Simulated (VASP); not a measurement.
# Rh (Fm-3m) in VASP: notebook, part 2 of 2

VASP 6.6.1. The steps go on from the part before.

### 3 Single point, r2SCAN

Input file POSCAR:

```
Rh
1.0
    0.0000000000      1.8899900488      1.8899900488
    1.8899900488      0.0000000000      1.8899900488
    1.8899900488      1.8899900488      0.0000000000
Rh
1
Direct
    0.0000000000      0.0000000000      0.0000000000
```

Input file INCAR.step1:

```
SYSTEM = Rh
PREC = Accurate ; ENCUT = 520
ISMEAR = 0 ; SIGMA = 0.1
LREAL = .FALSE. ; LASPH = .TRUE.
NELM = 100 ; NBANDS = 14
GGA = PE ; ALGO = Normal
EDIFF = 1E-4 ; LWAVE = .TRUE.
LCHARG = .FALSE.
```

Input file INCAR.step2:

```
SYSTEM = Rh
PREC = Accurate ; ENCUT = 520
EDIFF = 1E-6 ; ISMEAR = 0
SIGMA = 0.1 ; LREAL = .FALSE.
LASPH = .TRUE. ; NELM = 100
ALGO = Normal ; ISIF = 2
LWAVE = .FALSE. ; LCHARG = .TRUE.
METAGGA = R2SCAN ; LMIXTAU = .TRUE.
LELF = .TRUE. ; LVHAR = .TRUE.
NBANDS = 14 ; ISTART = 1
```

Input file KPOINTS:

```
Automatic mesh
0
G
  18 18 18
  0 0 0
```

Potentials or basis: VASP PAW PBE potentials, release 64 (Rh_pv).

Command:

```sh
cat potpaw_PBE.64/Rh_pv/POTCAR > POTCAR
cp INCAR.step1 INCAR
mpirun -np 1 vasp_std > vasp.out
cp INCAR.step2 INCAR
mpirun -np 1 vasp_std > vasp.out
```

OUTCAR:

```text
SYSTEM = Rh
   PREC = Accurate
   ENCUT = 520
   EDIFF = 1E-6
   ISMEAR = 0
   LREAL = .FALSE.
   LASPH = .TRUE.
   NELM = 100
   ISIF = 2
   METAGGA = R2SCAN
   ISTART = 1

 ion  position               nearest neighbor table
   1  0.000  0.000  0.000-

  LATTYP: Found a face centered cubic cell.
 ALAT       =     3.7799800976

  Lattice vectors:

 A1 = (   0.0000000000,   1.8899900488,   1.8899900488)
 A2 = (   1.8899900488,   0.0000000000,   1.8899900488)
 A3 = (   1.8899900488,   1.8899900488,   0.0000000000)

Analysis of symmetry for initial positions (statically):
=====================================================================
 Subroutine PRICEL returns:
 Original cell was already a primitive cell.

 Routine SETGRP: Setting up the symmetry group for a
 face centered cubic supercell.

 Subroutine GETGRP returns: Found 48 space group operations
 (whereof 48 operations were pure point group operations)
 out of a pool of 48 trial point group operations.

The static configuration has the point symmetry O_h .

Analysis of symmetry for dynamics (positions and initial velocities):
=====================================================================
 Subroutine PRICEL returns:
 Original cell was already a primitive cell.

 Routine SETGRP: Setting up the symmetry group for a
 face centered cubic supercell.

 Subroutine GETGRP returns: Found 48 space group operations
 (whereof 48 operations were pure point group operations)
 out of a pool of 48 trial point group operations.

The dynamic configuration has the point symmetry O_h .

 Subroutine INISYM returns: Found 48 space group operations
 (whereof 48 operations are pure point group operations),
 and found     1 'primitive' translations

----------------------------------------------------------------------------------------

                                     Primitive cell

  volume of cell :      13.5023

  direct lattice vectors                    reciprocal lattice vectors
     0.000000000  1.889990049  1.889990049    -0.264551657  0.264551657  0.264551657
[... 114 lines left out ...]
   LRPA    =     F    only Hartree local field effects (RPA)
 non-spin polarized calculation
 Gauss-broadening in eV      SIGMA  =   0.10
  energy-cutoff  :      520.00
  volume of cell :       13.50
 maximum number of plane-waves:       375
   NGX =  9   NGY =  9   NGZ =  9

 number of electron      15.0000006 magnetization

 Free energy of the ion-electron system (eV)
  ---------------------------------------------------
  ext. energy  EPLUGINS =         0.00000000
  ---------------------------------------------------
  free energy    TOTEN  =       -24.13494660 eV

  energy without entropy =      -24.12836140  energy(sigma->0) =      -24.13165400

 E-fermi :  12.0749     XC(G=0): -15.3432

 val. band max:       12.0733641914   @ k =   0.5000   0.2222   0.1111
 cond. band min:      12.0900088334   @ k =   0.5000   0.3889   0.0000
 fundamental gap:      0.0166446420
 Fermi energy:        12.0748515218

 k-point     1 :       0.0000    0.0000    0.0000
  band No.  band energies     occupation
      1     -35.7565      2.00000
      2     -35.7565      2.00000
      3     -35.7565      2.00000
      4       3.7495      2.00000
      5       8.8030      2.00000
      6       8.8030      2.00000
      7       8.8030      2.00000
      8      10.9661      2.00000
      9      10.9661      2.00000
     10      28.7703      0.00000
     11      29.4202      0.00000
     12      34.6295      0.00000
     13      34.6295      0.00000
     14      34.6295      0.00000
[... 377 lines left out ...]
      1     -36.1615      2.00000
      2     -35.8387      2.00000
      3     -35.8022      2.00000
      4       5.6574      2.00000
      5       8.4629      2.00000
      6       9.2059      2.00000
      7       9.2591      2.00000
      8      10.7802      2.00000
      9      11.5126      2.00000
     10      28.4355      0.00000
     11      29.4207      0.00000
     12      30.6280      0.00000
     13      36.2430      0.00000
     14      38.1805      0.00000

 [... further k-points ...]

------------------------ aborting loop because EDIFF is reached ----------------------------------------

  FORCE on cell =-STRESS in cart. coord.  units (eV):
  Direction    XX          YY          ZZ          XY          YZ          ZX
  --------------------------------------------------------------------------------------
  -------------------------------------------------------------------------------------
  Total        0.5002738      0.5002738      0.5002738      0.0000000      0.0000000     -0.0000000
  in kB       59.3621772     59.3621772     59.3621772      0.0000000      0.0000000     -0.0000000
  external PRESSURE =      59.3621772 kB  Pullay stress =       0.0000000 kB

 VOLUME and BASIS-vectors are now :
 -----------------------------------------------------------------------------
  energy-cutoff  :      520.00
  volume of cell :       13.50
      direct lattice vectors                 reciprocal lattice vectors
     0.000000000  1.889990049  1.889990049    -0.264551657  0.264551657  0.264551657
     1.889990049  0.000000000  1.889990049     0.264551657 -0.264551657  0.264551657
     1.889990049  1.889990049  0.000000000     0.264551657  0.264551657 -0.264551657

 POSITION                                       TOTAL-FORCE (eV/Angst)
 -----------------------------------------------------------------------------------
      0.00000      0.00000      0.00000        -0.000000     -0.000000      0.000000
 -----------------------------------------------------------------------------------
    total drift:                                0.000000      0.000000      0.000000

  FREE ENERGIE OF THE ION-ELECTRON SYSTEM (eV)
  ---------------------------------------------------
  free  energy   TOTEN  =       -24.1349466015 eV

  energy  without entropy=      -24.1283613954  energy(sigma->0) =      -24.13165400
```

OUTCAR.step1:

```text
SYSTEM = Rh
   PREC = Accurate
   ENCUT = 520
   ISMEAR = 0
   LREAL = .FALSE.
   LASPH = .TRUE.
   NELM = 100
[... 624 lines left out ...]
 -----------------------------------------------------------------------------------
      0.00000      0.00000      0.00000         0.000000      0.000000      0.000000
 -----------------------------------------------------------------------------------
    total drift:                                0.000000      0.000000      0.000000

  FREE ENERGIE OF THE ION-ELECTRON SYSTEM (eV)
  ---------------------------------------------------
  free  energy   TOTEN  =        -7.2429575481 eV

  energy  without entropy=       -7.2362797693  energy(sigma->0) =       -7.23961866
```

OSZICAR.step1:

```text
N       E                     dE             d eps       ncg     rms          rms(c)
DAV:   1     0.120437646685E+03    0.12044E+03   -0.87512E+03  5488   0.115E+03
DAV:   2    -0.612190182304E+01   -0.12656E+03   -0.12099E+03  6072   0.342E+02
DAV:   3    -0.773448525488E+01   -0.16126E+01   -0.16098E+01  6552   0.423E+01
DAV:   4    -0.774040776736E+01   -0.59225E-02   -0.59224E-02  6156   0.263E+00
DAV:   5    -0.774045897738E+01   -0.51210E-04   -0.51208E-04  6474   0.214E-01    0.106E+01
DAV:   6    -0.726487535220E+01    0.47558E+00   -0.76736E-01  5748   0.123E+01    0.379E+00
DAV:   7    -0.724658656755E+01    0.18289E-01   -0.19276E-02  6312   0.175E+00    0.173E+00
DAV:   8    -0.724312027802E+01    0.34663E-02   -0.36031E-03  5778   0.810E-01    0.232E-01
DAV:   9    -0.724295616871E+01    0.16411E-03   -0.10259E-04  3768   0.143E-01    0.110E-02
DAV:  10    -0.724295754805E+01   -0.13793E-05   -0.58110E-06  2772   0.299E-02
   1 F= -.72429575E+01 E0= -.72396187E+01  d E =-.667778E-02
```

Wall time 1.7 min (1 thread of Intel Xeon Platinum 8259CL at 2.50GHz (Skylake/Cascade Lake), shared host); peak memory 0.15 GiB.

Results:

```yaml
Free_energy: -24.1349 eV
Pressure: 5.9 GPa
```

Levels at points of the mesh, in eV from the Fermi level:
| k point | band 5 | band 6 | band 7 | band 8 | band 9 | band 10 |
| --- | --- | --- | --- | --- | --- | --- |
| (0.00, 0.00, 0.00) | -3.27 | -3.27 | -3.27 | -1.11 | -1.11 | 16.70 |
| (0.50, 0.00, 0.00) | -3.39 | -3.39 | 0.60 | 0.60 | 0.88 | 9.27 |
| (0.50, 0.50, 0.00) | -6.36 | 0.52 | 1.07 | 1.07 | 3.50 | 13.11 |

Caveat: the PAW data sets were made with another functional, which shifts forces and pressure a little.
